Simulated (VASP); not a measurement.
# Sc (P6/mmm) in VASP: a series of runs

Runs on Sc. Level: PBE. Tasks: single point, relaxation of cell and atoms.

Everything below comes from runs of VASP 6.6.1. Logs are shortened: lines on timing, memory, paths and dates and some standing lists are left out, and cuts for length are marked.

**1. The cell of the first run**

The structure is hexagonal, space group P6/mmm (No. 191). The conventional cell has a = 3.154 Å, b = 3.154 Å, c = 2.881 Å, α = 90.00°, β = 90.00°, γ = 120.00°. Within 3.8 Å of Sc (site symmetry 6/mmm) lie 8 Sc at 2.88 to 3.15 Å.

The cell was generated, and may not be a known phase.

**2. Single point, PBE**

Input file INCAR:

```
PREC = Accurate ; ENCUT = 500
EDIFF = 1E-6 ; ISMEAR = 0
SIGMA = 0.1 ; LREAL = False
LASPH = True ; NELM = 120
ALGO = Normal ; ISIF = 2
LWAVE = False ; LCHARG = True
GGA = PE ; LELF = True
LVHAR = True ; NBANDS = 18
GGA_COMPAT = False
```

Input file KPOINTS:

```
regular mesh
0
Gamma
  6 6 4
```

Input file POSCAR:

```
Sc
1.0
    3.1537232069      0.0000000000      0.0000000000
   -1.5768616035      2.7312044137      0.0000000000
    0.0000000000      0.0000000000      5.7610372842
Sc
2
Direct
    0.0000000000      0.0000000000      0.2502093704
    0.0000000000      0.0000000000      0.7497906296
```

Potentials or basis: VASP PAW PBE potentials, release 64 (Sc_sv).

Command:

```bash
> cat potpaw_PBE.64/Sc_sv/POTCAR > POTCAR
> mpirun -np 1 vasp_std > vasp.out
```

OUTCAR:

```text
PREC = Accurate
   ENCUT = 500
   EDIFF = 1E-6
   ISMEAR = 0
   LREAL = False
   LASPH = True
   NELM = 120
   ISIF = 2
   GGA = PE

 ion  position               nearest neighbor table
   1  0.000  0.000  0.250-   2 2.88   2 2.88
   2  0.000  0.000  0.750-   1 2.88   1 2.88

  LATTYP: Found a hexagonal cell.
 ALAT       =     3.1537232069
 C/A-ratio  =     1.8267415706

  Lattice vectors:

 A1 = (   3.1537232069,   0.0000000000,   0.0000000000)
 A2 = (  -1.5768616035,   2.7312044137,   0.0000000000)
 A3 = (   0.0000000000,   0.0000000000,   5.7610372842)

Analysis of symmetry for initial positions (statically):
=====================================================================
 Subroutine PRICEL returns:
 Original cell was already a primitive cell.

 Routine SETGRP: Setting up the symmetry group for a
 hexagonal supercell.

 Subroutine GETGRP returns: Found 24 space group operations
 (whereof 24 operations were pure point group operations)
 out of a pool of 24 trial point group operations.

The static configuration has the point symmetry D_6h.

Analysis of symmetry for dynamics (positions and initial velocities):
=====================================================================
 Subroutine PRICEL returns:
 Original cell was already a primitive cell.

 Routine SETGRP: Setting up the symmetry group for a
 hexagonal supercell.

 Subroutine GETGRP returns: Found 24 space group operations
 (whereof 24 operations were pure point group operations)
 out of a pool of 24 trial point group operations.

The dynamic configuration has the point symmetry D_6h.

 Subroutine INISYM returns: Found 24 space group operations
 (whereof 24 operations are pure point group operations),
 and found     1 'primitive' translations

----------------------------------------------------------------------------------------

                                     Primitive cell

  volume of cell :      49.6225

  direct lattice vectors                    reciprocal lattice vectors
     3.153723207  0.000000000  0.000000000     0.317085532  0.183069417  0.000000000
    -1.576861604  2.731204414  0.000000000     0.000000000  0.366138834  0.000000000
     0.000000000  0.000000000  5.761037284     0.000000000  0.000000000  0.173579852

  length of vectors
     3.153723207  3.153723207  5.761037284     0.366138834  0.366138834  0.173579852

  position of ions in fractional coordinates (direct lattice)
[... 73 lines left out ...]
   ENCUT  =  500.0 eV  36.75 Ry    6.06 a.u.   5.75  5.75 10.50*2*pi/ulx,y,z
   NELM   =    120;   NELMIN=  2; NELMDL= -5     # of ELM steps
   EDIFF  = 0.1E-05   stopping-criterion for ELM
   LREAL  =      F    real-space projection
   EDIFFG = 0.1E-04   stopping-criterion for IOM
   NSW    =      0    number of steps for IOM
   IBRION =     -1    ionic relax: 0-MD 1-quasi-New 2-CG
   NFREE  =      0    steps in history (QN), initial steepest desc. (CG)
   ISIF   =      2    stress and relaxation
   ISYM   =      2    0-nonsym 1-usesym 2-fastsym
   POTIM  = 0.5000    time-step for ionic-motion
   TEBEG  =    0.0;   TEEND  =   0.0 temperature during run
   PSTRESS=    0.0 pullay stress
   NELECT =      22.0000    total number of electrons
   NUPDOWN=      -1.0000    fix difference up-down
   EMIN   =  10.00;   EMAX   =-10.00  energy-range for DOS
   EFERMI =   0.00;   METHOD = LEGACY
   ISMEAR =     0;   SIGMA  =   0.10  broadening in eV -4-tet -1-fermi 0-gaus
   EFERMI_NEDOS =   21; number of points for ismear=-14 and -15
   IALGO  =     38    algorithm
   IMIX   =      4    mixing-type and parameters
     AMIX     =   0.40;   BMIX     =  1.00
     AMIX_MAG =   1.60;   BMIX_MAG =  1.00
  volume/ion in A,a.u.               =      24.81       167.43
  Fermi-wavevector in a.u.,A,eV,Ry     =   1.248311  2.358966 21.201702  1.558281
  Thomas-Fermi vector in A             =   2.382404
   LORBIT       =      0    0 simple, 1 ext, 2 COOP (PROOUT), +10 PAW based schemes
   GGA     = PE    functional components
   LHFCALC =     F    Hartree Fock is set to
   AEXX    =    0.0000 exact exchange contribution
   IVDW    =     0    specifies the selected vdW correction
   LEPSILON=     F    determine dielectric tensor
   LRPA    =     F    only Hartree local field effects (RPA)
 non-spin polarized calculation
 Gauss-broadening in eV      SIGMA  =   0.10
  energy-cutoff  :      500.00
  volume of cell :       49.62
 maximum number of plane-waves:      1272
 NGX is ok and might be reduce to    24

 number of electron      21.9999995 magnetization

 Free energy of the ion-electron system (eV)
  ---------------------------------------------------
  ext. energy  EPLUGINS =         0.00000000
  ---------------------------------------------------
  free energy    TOTEN  =       -11.65155612 eV

  energy without entropy =      -11.62650491  energy(sigma->0) =      -11.63903051

 E-fermi :   3.6585     XC(G=0):  -9.8226

 val. band max:        3.6531157772   @ k =   0.3333   0.0000   0.2500
 cond. band min:       3.6753538885   @ k =   0.1667  -0.0000   0.2500
 fundamental gap:      0.0222381113
 Fermi energy:         3.6584966340

 k-point     1 :       0.0000    0.0000    0.0000
  band No.  band energies     occupation
      1     -45.9169      2.00000
      2     -45.8307      2.00000
      3     -24.9425      2.00000
      4     -24.2923      2.00000
      5     -24.2797      2.00000
      6     -24.2797      2.00000
[... 418 lines left out ...]
      5     -24.5364      2.00000
      6     -24.5364      2.00000
[... 10 lines left out ...]
     17       5.6188      0.00000
     18       5.6188      0.00000

------------------------ aborting loop because EDIFF is reached ----------------------------------------

  FORCE on cell =-STRESS in cart. coord.  units (eV):
  Direction    XX          YY          ZZ          XY          YZ          ZX
  --------------------------------------------------------------------------------------
  -------------------------------------------------------------------------------------
  Total        0.0431643      0.0431643      0.0344114     -0.0000000      0.0000000      0.0000000
  in kB        1.3936594      1.3936594      1.1110528     -0.0000000      0.0000000      0.0000000
  external PRESSURE =       1.2994572 kB  Pullay stress =       0.0000000 kB

 VOLUME and BASIS-vectors are now :
 -----------------------------------------------------------------------------
  energy-cutoff  :      500.00
  volume of cell :       49.62
      direct lattice vectors                 reciprocal lattice vectors
     3.153723207  0.000000000  0.000000000     0.317085532  0.183069417  0.000000000
    -1.576861604  2.731204414  0.000000000     0.000000000  0.366138834  0.000000000
     0.000000000  0.000000000  5.761037284     0.000000000  0.000000000  0.173579852

 POSITION                                       TOTAL-FORCE (eV/Angst)
 -----------------------------------------------------------------------------------
      0.00000      0.00000      1.44147         0.000000      0.000000     -0.009131
      0.00000      0.00000      4.31957        -0.000000     -0.000000      0.009131
 -----------------------------------------------------------------------------------
    total drift:                                0.000000      0.000000      0.000000

  FREE ENERGIE OF THE ION-ELECTRON SYSTEM (eV)
  ---------------------------------------------------
  free  energy   TOTEN  =       -11.6515561197 eV

  energy  without entropy=      -11.6265049090  energy(sigma->0) =      -11.63903051
```

stdout:

```text
POSCAR found type information on POSCAR Sc
 POSCAR found :  1 types and       2 ions
 scaLAPACK will be used
 LDA part: xc-table for (Slater+PW92), standard interpolation
 POSCAR, INCAR and KPOINTS ok, starting setup
 FFT: planning ... GRIDC
 FFT: planning ... GRID_SOFT
 FFT: planning ... GRID
 WAVECAR not read
 entering main loop
```

Run time: 11 s. Hardware: 1 thread of Intel Xeon 8481C, shared host; peak memory 0.16 GiB.

Results:

```
Free energy            : -11.6516 eV
Pressure               : 0.1 GPa
Largest force          : 0.009 eV/Å
Band gap on the k mesh : zero (bands 11 and 12 overlap by 1.44 eV)
```

Forces on the atoms (eV/Å):
```
Sc   0.000  0.000 -0.009
Sc   0.000  0.000  0.009
```

Caveat: the k points lie up to 0.38 Å⁻¹ apart, too coarse for converged energies and pressures of a metal.

**3. Relaxation of cell and atoms, PBE**

This run uses another cell than the first one, of 25.63 Å³/atom.

Input file INCAR:

```
ALGO     = Normal         # electronic algorithm
EDIFF    = 1E-7           # SCF threshold, eV
EDIFFG   = -0.04          # ionic threshold
ENCUT    = 500            # plane-wave cutoff, eV
GGA      = PE             # functional
GGA_COMPAT= F            
IBRION   = 2              # ionic algorithm
ISIF     = 3              # what is computed and relaxed
ISMEAR   = 0              # smearing method
LASPH    = T              # aspherical terms in the spheres
LCHARG   = F              # write CHGCAR
LREAL    = F              # projectors in reciprocal space
LWAVE    = F              # write WAVECAR
NELM     = 120            # most SCF steps
NELMIN   = 4            
NSW      = 90             # ionic steps
PREC     = Accurate       # precision mode
SIGMA    = 0.1            # smearing width, eV
```

Input file KPOINTS:

```
k-points
0
Gamma
  6 6 4
```

Input file POSCAR:

```
Sc
1.0
    3.1508406400      0.0000000000      0.0000000000
   -1.5754203200      2.7287080400      0.0000000000
    0.0000000000      0.0000000000      5.9618686900
Sc
2
Direct
    0.0000000000      0.0000000000      0.2452205500
    0.0000000000      0.0000000000      0.7547794500
```

Potentials or basis: VASP PAW PBE potentials, release 64 (Sc_sv).

Command:

```bash
> cat potpaw_PBE.64/Sc_sv/POTCAR > POTCAR
> mpirun -np 1 vasp_std > vasp.out
```

Wall time 37 s (1 thread of Intel Xeon 8481C, shared host); peak memory 0.17 GiB.

It converged, with:

| Quantity | Value |
| --- | --- |
| Free energy | -11.6520 eV |
| Relaxed volume | 24.88 Å³/atom |
| Relaxed cell | a = 3.161 Å, b = 3.161 Å, c = 5.751 Å, α = 90.00°, β = 90.00°, γ = 120.00° |
| Space group after relaxing (to 0.1 Å) | P6/mmm (No. 191) |
| Energy gained by relaxing | 9.5 meV/atom |
| Ionic steps | 6 |
| Pressure after relaxing | 0.0 GPa |
| Largest force after relaxing | 0.037 eV/Å |
| Band gap on the k mesh | zero (bands 11 and 12 overlap by 1.43 eV) |

Forces on the atoms (eV/Å):
```
Sc   0.000  0.000  0.037
Sc   0.000  0.000 -0.037
```

Stress tensor (GPa, compression positive):
```
-0.10  0.00  0.00
 0.00 -0.10  0.00
 0.00  0.00  0.21
```

The path:
```
step  energy change (eV)  largest force (eV/Å)  pressure (GPa)  volume (Å³)
   1              0.0000                0.1730           -0.99        51.26
   2             -0.0137                0.1363           -0.18        50.08
   3             -0.0167                0.1074            0.43        49.36
   4             -0.0167                0.1029            0.52        49.26
   5             -0.0189                0.0484            0.08        49.67
   6             -0.0190                0.0366            0.00        49.75
```

Final structure:
```
Sc
1.0
     3.16069    0.00000    0.00000
    -1.58035    2.73724    0.00000
     0.00000    0.00000    5.75084
Sc
2
Direct
  0.00000 0.00000 0.24919
  0.00000 0.00000 0.75081
```

Levels at points of the mesh, in eV from the Fermi level:
```tsv
k point	band 8	band 9	band 10	band 11	band 12	band 13	band 14	band 15
(0.00, 0.00, 0.00)	-27.89	-5.05	-1.54	-0.43	-0.29	1.53	1.53	2.05
(0.50, 0.00, 0.00)	-27.91	-1.74	-1.52	-0.05	-0.04	0.09	1.62	2.67
(0.00, 0.00, 0.50)	-27.92	-3.81	-3.79	0.26	0.26	1.77	1.77	1.78
(0.50, 0.00, 0.50)	-28.01	-0.90	-0.88	-0.83	-0.81	1.46	1.48	2.49
```

Caveat: the k points lie up to 0.38 Å⁻¹ apart in the final cell, too coarse for converged energies and pressures of a metal.

The gap in the log of VASP goes by the Fermi energy; the results here count the filled bands.